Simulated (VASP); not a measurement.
Here is a VASP 6.6.1 calculation.

File INCAR:

```
SYSTEM = Sc
PREC = Accurate
ENCUT = 600
EDIFF = 1E-6
ISMEAR = -1
SIGMA = 0.1
LREAL = .False.
LASPH = .True.
NELM = 60
ALGO = Normal
ISIF = 3
LWAVE = .False.
LCHARG = .False.
GGA = PS
IBRION = 2
NSW = 100
EDIFFG = -0.002
PSTRESS = 40.0
```

The input KPOINTS:

```
regular mesh
0
Gamma
  16 16 10
  0 0 0
```

File POSCAR:

```
Sc
1.0
    3.2753515856      0.0000000000      0.0000000000
   -1.6376757928      2.8365376795      0.0000000000
    0.0000000000      0.0000000000      5.1058059260
Sc
2
Direct
    0.3333333333      0.6666666667      0.2500000000
    0.6666666667      0.3333333333      0.7500000000
```

Potentials or basis: VASP PAW PBE potentials, release 64 (Sc_sv).

Run with:

```sh
$ cat potpaw_PBE.64/Sc_sv/POTCAR > POTCAR
$ mpirun -np 1 vasp_std > vasp.out
```

What does it give for the space group after relaxing (to 0.1 Å)?

P6_3/mmc (No. 194).

Predict the relaxed cell.

a = 3.211 Å, b = 3.211 Å, c = 4.992 Å, α = 90.00°, β = 90.00°, γ = 120.00°.

What does it give for the relaxed volume?

22.28 Å³/atom.

Predict the band gap on the k mesh.

zero (bands 11 and 12 overlap by 1.66 eV).

Final structure:
```
Sc
1.0
     3.21092    0.00000    0.00000
    -1.60546    2.78074    0.00000
     0.00000    0.00000    4.99158
Sc
2
Direct
  0.33333 0.66667 0.25000
  0.66667 0.33333 0.75000
```

Caveat: the cell is relaxed towards a set pressure, so the run minimises the enthalpy, not the energy; the PAW data sets were made with another functional, which shifts forces and pressure a little.

Timing: the PBEsol cell relaxation behind this (2 atoms in its input) took 6.4 min on one MPI rank of Intel Xeon 6975P-C (Granite Rapids). The host was shared, so the time is rough.
